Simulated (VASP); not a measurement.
# SiO2 (P4_12_12) in VASP: settings compared

SiO2 is run at these levels: PBE, r2SCANh; tasks: single point.

Program: VASP 6.6.1. These are calculated values, not measurements. Logs are shortened: lines on timing, memory, paths and dates and some standing lists are left out, and cuts for length are marked.

## Step 1: The cell of the first run

It takes space group P4_12_12 (No. 92, tetragonal). Conventional cell: a = 5.081 Å, b = 5.081 Å, c = 7.094 Å, α = 90.00°, β = 90.00°, γ = 90.00°. Within 2.2 Å of Si (site symmetry 2) lie 4 O at 1.63 Å. O (site symmetry 1) has 2 Si at 1.63 Å within 2.2 Å.

## Step 2: Single point, PBE

Input file INCAR:

```
SYSTEM = SiO2
PREC = Accurate
ENCUT = 600
EDIFF = 1E-6
ISMEAR = 0
SIGMA = 0.01
LREAL = .False.
LASPH = .True.
NELM = 120
ALGO = Normal
ISIF = 2
LWAVE = .False.
LCHARG = .False.
GGA = PE
NBANDS = 82
GGA_COMPAT = .False.
```

Input file KPOINTS:

```
Automatic mesh
0
Gamma
  1 1 1
  0 0 0
```

Input file POSCAR:

```
SiO2
1.0
    0.0000000000      5.0813926245      7.0944097522
    5.0813926245      0.0000000000      7.0944097522
    5.0813926245      5.0813926245      0.0000000000
Si O
8 16
Direct
    0.2500000000      0.2500000000      0.4557662946
    0.7500000000      0.7500000000      0.9557662946
    0.0807662946      0.6692337054      0.1250000000
    0.5807662946      0.1692337054      0.6250000000
    0.4192337054      0.8307662946      0.3750000000
    0.9192337054      0.3307662946      0.8750000000
    0.0000000000      0.0000000000      0.2942337054
    0.5000000000      0.5000000000      0.7942337054
    0.0892867349      0.2360795005      0.6696805068
    0.5892867349      0.7360795005      0.1696805068
    0.4860795005      0.3392867349      0.7549532578
    0.9860795005      0.8392867349      0.2549532578
    0.4107132651      0.2639204995      0.4950467422
    0.9107132651      0.7639204995      0.9950467422
    0.2053194932      0.8700467422      0.3889204995
    0.7053194932      0.3700467422      0.8889204995
    0.0139204995      0.1607132651      0.0803194932
    0.5139204995      0.6607132651      0.5803194932
    0.3799532578      0.0446805068      0.3610795005
    0.8799532578      0.5446805068      0.8610795005
    0.2946805068      0.6299532578      0.9642867349
    0.7946805068      0.1299532578      0.4642867349
    0.1200467422      0.4553194932      0.2857132651
    0.6200467422      0.9553194932      0.7857132651
```

Potentials or basis: VASP PAW PBE potentials, release 64 (Si, O).

On the command line:

```bash
> cat potpaw_PBE.64/Si/POTCAR potpaw_PBE.64/O/POTCAR > POTCAR
> mpirun -np 1 vasp_gam > vasp.out
```

OUTCAR:

```text
SYSTEM = SiO2
   PREC = Accurate
   ENCUT = 600
   EDIFF = 1E-6
   ISMEAR = 0
   LREAL = .False.
   LASPH = .True.
   NELM = 120
   ISIF = 2
   GGA = PE

 ion  position               nearest neighbor table
   1  0.250  0.250  0.456-   9 1.63  13 1.63  23 1.63  19 1.63   5 3.13   6 3.13   3 3.13   4 3.13

   2  0.750  0.750  0.956-  10 1.63  14 1.63  24 1.63  20 1.63   5 3.13   6 3.13   3 3.13   4 3.13

   3  0.081  0.669  0.125-  21 1.63  23 1.63  12 1.63  14 1.63   1 3.13   2 3.13   7 3.13   8 3.13

   4  0.581  0.169  0.625-  22 1.63  24 1.63  11 1.63  13 1.63   1 3.13   2 3.13   7 3.13   8 3.13

   5  0.419  0.831  0.375-  15 1.63  19 1.63  18 1.63  10 1.63   1 3.13   2 3.13   7 3.13   8 3.13

   6  0.919  0.331  0.875-  16 1.63  20 1.63  17 1.63   9 1.63   1 3.13   2 3.13   7 3.13   8 3.13

   7  0.000  0.000  0.294-  17 1.63  12 1.63  22 1.63  15 1.63   5 3.13   6 3.13   3 3.13   4 3.13

   8  0.500  0.500  0.794-  18 1.63  11 1.63  21 1.63  16 1.63   5 3.13   6 3.13   3 3.13   4 3.13

   9  0.089  0.236  0.670-   1 1.63   6 1.63
  10  0.589  0.736  0.170-   2 1.63   5 1.63
  11  0.486  0.339  0.755-   8 1.63   4 1.63
  12  0.986  0.839  0.255-   7 1.63   3 1.63
  13  0.411  0.264  0.495-   1 1.63   4 1.63
  14  0.911  0.764  0.995-   2 1.63   3 1.63
[... 8 lines left out ...]
  23  0.120  0.455  0.286-   3 1.63   1 1.63
  24  0.620  0.955  0.786-   4 1.63   2 1.63

  LATTYP: Found a body centered tetragonal cell.
 ALAT       =     7.1861743653
 C/A-ratio  =     1.9744607886

  Lattice vectors:

 A1 = (  -5.0813926245,   0.0000000000,   7.0944097522)
 A2 = (   5.0813926245,   0.0000000000,   7.0944097522)
 A3 = (   0.0000000000,   5.0813926245,  -7.0944097522)

Analysis of symmetry for initial positions (statically):
=====================================================================
 Subroutine PRICEL returns following result:

  LATTYP: Found a simple tetragonal cell.
 ALAT       =     5.0813926245
 C/A-ratio  =     1.3961546128

  Lattice vectors:

 A1 = (   5.0813926245,   0.0000000000,   0.0000000000)
 A2 = (   0.0000000000,   5.0813926245,   0.0000000000)
 A3 = (   0.0000000000,   0.0000000000,   7.0944097522)

   2 primitive cells build up your supercell.

 Routine SETGRP: Setting up the symmetry group for a
 body centered tetragonal supercell.

 Subroutine GETGRP returns: Found  8 space group operations
 (whereof  2 operations were pure point group operations)
 out of a pool of 16 trial point group operations.

The static configuration has the point symmetry C_2 .
 The point group associated with its full space group is D_4 .

Analysis of symmetry for dynamics (positions and initial velocities):
=====================================================================
 Subroutine PRICEL returns following result:

  LATTYP: Found a simple tetragonal cell.
 ALAT       =     5.0813926245
 C/A-ratio  =     1.3961546128

  Lattice vectors:

 A1 = (   5.0813926245,   0.0000000000,   0.0000000000)
 A2 = (   0.0000000000,   5.0813926245,   0.0000000000)
 A3 = (   0.0000000000,   0.0000000000,   7.0944097522)

   2 primitive cells build up your supercell.

 Routine SETGRP: Setting up the symmetry group for a
 body centered tetragonal supercell.

 Subroutine GETGRP returns: Found  8 space group operations
 (whereof  2 operations were pure point group operations)
 out of a pool of 16 trial point group operations.

The dynamic configuration has the point symmetry C_2 .
 The point group associated with its full space group is D_4 .

 Subroutine INISYM returns: Found  8 space group operations
 (whereof  2 operations are pure point group operations),
 and found     2 'primitive' translations

----------------------------------------------------------------------------------------

                                     Primitive cell

  volume of cell :     183.1816

  direct lattice vectors                    reciprocal lattice vectors
     5.081392625  0.000000000  0.000000000     0.196796444  0.000000000  0.000000000
     0.000000000  5.081392625  0.000000000     0.000000000  0.196796444  0.000000000
     0.000000000  0.000000000  7.094409752     0.000000000  0.000000000  0.140956053

  length of vectors
     5.081392625  5.081392625  7.094409752     0.196796444  0.196796444  0.140956053

  position of ions in fractional coordinates (direct lattice)
     0.705766295  0.705766295  0.500000000
     0.794233705  0.205766295  0.750000000
     0.205766295  0.794233705  0.250000000
     0.294233705  0.294233705  0.000000000
     0.905760007  0.758967242  0.325366235
     0.094239993  0.241032758  0.825366235
     0.758967242  0.905760007  0.674633765
     0.258967242  0.594239993  0.075366235
     0.241032758  0.094239993  0.174633765
     0.405760007  0.741032758  0.424633765
     0.594239993  0.258967242  0.924633765
     0.741032758  0.405760007  0.575366235

  ion indices of the primitive-cell ions
   primitive index   ion index
                 1           1
                 2           4
                 3           5
                 4           7
                 5           9
                 6          11
                 7          13
                 8          15
                 9          17
                10          19
                11          22
                12          23

----------------------------------------------------------------------------------------

 KPOINTS: Automatic mesh

Automatic generation of k-mesh.
 Grid dimensions read from file:
 generate k-points for:    1    1    1

 Generating k-lattice:

  Cartesian coordinates                     Fractional coordinates (reciprocal lattice)
    -0.098398222  0.098398222  0.070478027     1.000000000 -0.000000000  0.000000000
     0.098398222 -0.098398222  0.070478027    -0.000000000  1.000000000  0.000000000
     0.098398222  0.098398222 -0.070478027     0.000000000  0.000000000  1.000000000

  Length of vectors
     0.155985809  0.155985809  0.155985809

  Shift w.r.t. Gamma in fractional coordinates (k-lattice)
     0.000000000  0.000000000  0.000000000

 Subroutine IBZKPT returns following result:
 ===========================================

 Found      1 irreducible k-points:

 Following reciprocal coordinates:
            Coordinates               Weight
  0.000000  0.000000  0.000000      1.000000
   k-points           NKPTS =      1   k-points in BZ     NKDIM =      1   number of bands    NBANDS=     82
   number of dos      NEDOS =    301   number of ions     NIONS =     24
   total plane-waves  NPLWV = 294000
   dimension x,y,z NGX =    70 NGY =   70 NGZ =   60
   dimension x,y,z NGXF=   140 NGYF=  140 NGZF=  120
   ions per type =               8  16
   NGX,Y,Z   is equivalent  to a cutoff of  13.34, 13.34, 13.88 a.u.
   NGXF,Y,Z  is equivalent  to a cutoff of  26.67, 26.67, 27.76 a.u.
 SYSTEM =  SiO2
   PREC   = accura    normal or accurate (medium, high low for compatibility)
   ISTART =      0    job   : 0-new  1-cont  2-samecut
   ICHARG =      2    charge: 1-file 2-atom 10-const
   ISPIN  =      1    spin polarized calculation?
   LNONCOLLINEAR =      F non collinear calculations
   LSORBIT =      F    spin-orbit coupling
   LASPH  =      T    aspherical Exc in radial PAW
   ENCUT  =  600.0 eV  44.10 Ry    6.64 a.u.  17.43 17.43 14.35*2*pi/ulx,y,z
   NELM   =    120;   NELMIN=  2; NELMDL= -5     # of ELM steps
   EDIFF  = 0.1E-05   stopping-criterion for ELM
   LREAL  =      F    real-space projection
   EDIFFG = 0.1E-04   stopping-criterion for IOM
   NSW    =      0    number of steps for IOM
   IBRION =     -1    ionic relax: 0-MD 1-quasi-New 2-CG
   NFREE  =      0    steps in history (QN), initial steepest desc. (CG)
   ISIF   =      2    stress and relaxation
   ISYM   =      2    0-nonsym 1-usesym 2-fastsym
   POTIM  = 0.5000    time-step for ionic-motion
   TEBEG  =    0.0;   TEEND  =   0.0 temperature during run
   PSTRESS=    0.0 pullay stress
   NELECT =     128.0000    total number of electrons
   NUPDOWN=      -1.0000    fix difference up-down
   EMIN   =  10.00;   EMAX   =-10.00  energy-range for DOS
   EFERMI =   0.00;   METHOD = LEGACY
   ISMEAR =     0;   SIGMA  =   0.01  broadening in eV -4-tet -1-fermi 0-gaus
   EFERMI_NEDOS =   21; number of points for ismear=-14 and -15
   IALGO  =     38    algorithm
   IMIX   =      4    mixing-type and parameters
     AMIX     =   0.40;   BMIX     =  1.00
     AMIX_MAG =   1.60;   BMIX_MAG =  1.00
  volume/ion in A,a.u.               =      15.27       103.01
  Fermi-wavevector in a.u.,A,eV,Ry     =   1.153031  2.178912 18.088673  1.329480
  Thomas-Fermi vector in A             =   2.289678
   LORBIT       =      0    0 simple, 1 ext, 2 COOP (PROOUT), +10 PAW based schemes
   GGA     = PE    functional components
   LHFCALC =     F    Hartree Fock is set to
   AEXX    =    0.0000 exact exchange contribution
   IVDW    =     0    specifies the selected vdW correction
   LEPSILON=     F    determine dielectric tensor
   LRPA    =     F    only Hartree local field effects (RPA)
 non-spin polarized calculation
 Gauss-broadening in eV      SIGMA  =   0.01
  energy-cutoff  :      600.00
  volume of cell :      366.36
 maximum number of plane-waves:      6149
 NGX is ok and might be reduce to    70

 number of electron     127.9999984 magnetization

 Free energy of the ion-electron system (eV)
  ---------------------------------------------------
  ext. energy  EPLUGINS =         0.00000000
  ---------------------------------------------------
  free energy    TOTEN  =      -189.80586887 eV

  energy without entropy =     -189.80586887  energy(sigma->0) =     -189.80586887

 E-fermi :  -0.1626     XC(G=0):  -8.1059

 val. band max:       -0.2745065539   @ k =   0.0000   0.0000   0.0000
 cond. band min:       5.2316648701   @ k =   0.0000   0.0000   0.0000
 fundamental gap:      5.5061714240
 Fermi energy:        -0.1625833196

 k-point     1 :       0.0000    0.0000    0.0000
  band No.  band energies     occupation
      1     -19.5936      2.00000
      2     -18.7322      2.00000
      3     -18.7322      2.00000
      4     -18.7068      2.00000
      5     -18.7068      2.00000
      6     -18.7068      2.00000
[... 68 lines left out ...]
     75       9.2464      0.00000
     76       9.2464      0.00000
 [bands above 76 left out]

------------------------ aborting loop because EDIFF is reached ----------------------------------------

  FORCE on cell =-STRESS in cart. coord.  units (eV):
  Direction    XX          YY          ZZ          XY          YZ          ZX
  --------------------------------------------------------------------------------------
  -------------------------------------------------------------------------------------
  Total       -0.4051464     -0.4051464     -0.0676639      0.0000000      0.0000000      0.0000000
  in kB       -1.7717842     -1.7717842     -0.2959076      0.0000000      0.0000000      0.0000000
  external PRESSURE =      -1.2798253 kB  Pullay stress =       0.0000000 kB

 VOLUME and BASIS-vectors are now :
 -----------------------------------------------------------------------------
  energy-cutoff  :      600.00
  volume of cell :      366.36
      direct lattice vectors                 reciprocal lattice vectors
     0.000000000  5.081392625  7.094409752    -0.098398222  0.098398222  0.070478027
     5.081392625  0.000000000  7.094409752     0.098398222 -0.098398222  0.070478027
     5.081392625  5.081392625  0.000000000     0.098398222  0.098398222 -0.070478027

 POSITION                                       TOTAL-FORCE (eV/Angst)
 -----------------------------------------------------------------------------------
      3.58628      3.58628      3.54720        -0.021278     -0.021278      0.000000
      8.66767      8.66767     10.64161        -0.021278     -0.021278      0.000000
      4.03581      1.04558      5.32081         0.021278     -0.021278      0.000000
      4.03581      6.12697      5.32081         0.021278     -0.021278      0.000000
      6.12697      4.03581      8.86801        -0.021278      0.021278      0.000000
      6.12697      9.11721      8.86801        -0.021278      0.021278      0.000000
[... 16 lines left out ...]
      3.76548      2.06183      4.08188        -0.010111      0.028766      0.008294
      8.84687      7.14322     11.17629        -0.010111      0.028766      0.008294
 -----------------------------------------------------------------------------------
    total drift:                               -0.000029      0.000029      0.000000

  FREE ENERGIE OF THE ION-ELECTRON SYSTEM (eV)
  ---------------------------------------------------
  free  energy   TOTEN  =      -189.8058688686 eV

  energy  without entropy=     -189.8058688686  energy(sigma->0) =     -189.80586887
```

It took 2.4 min on 1 thread of Intel Xeon 8259CL, shared host; peak memory 0.57 GiB.

Results:

* Free energy: -189.8059 eV
* Pressure: -0.1 GPa
* Largest force: 0.032 eV/Å

Forces on the atoms (eV/Å):
```
Si  -0.021 -0.021  0.000
Si  -0.021 -0.021  0.000
Si   0.021 -0.021  0.000
Si   0.021 -0.021  0.000
Si  -0.021  0.021  0.000
Si  -0.021  0.021  0.000
Si   0.021  0.021  0.000
Si   0.021  0.021  0.000
O    0.029  0.010  0.008
O    0.029  0.010  0.008
O   -0.029 -0.010  0.008
O   -0.029 -0.010  0.008
O    0.010  0.029 -0.008
O    0.010  0.029 -0.008
O    0.010 -0.029  0.008
O    0.010 -0.029  0.008
O   -0.010 -0.029 -0.008
O   -0.010 -0.029 -0.008
O    0.029 -0.010 -0.008
O    0.029 -0.010 -0.008
O   -0.029  0.010 -0.008
O   -0.029  0.010 -0.008
O   -0.010  0.029  0.008
O   -0.010  0.029  0.008
```

Caveat: the k points lie up to 0.98 Å⁻¹ apart, too coarse for converged energies, forces and pressures.

(Part 1 of 2 ends here.)
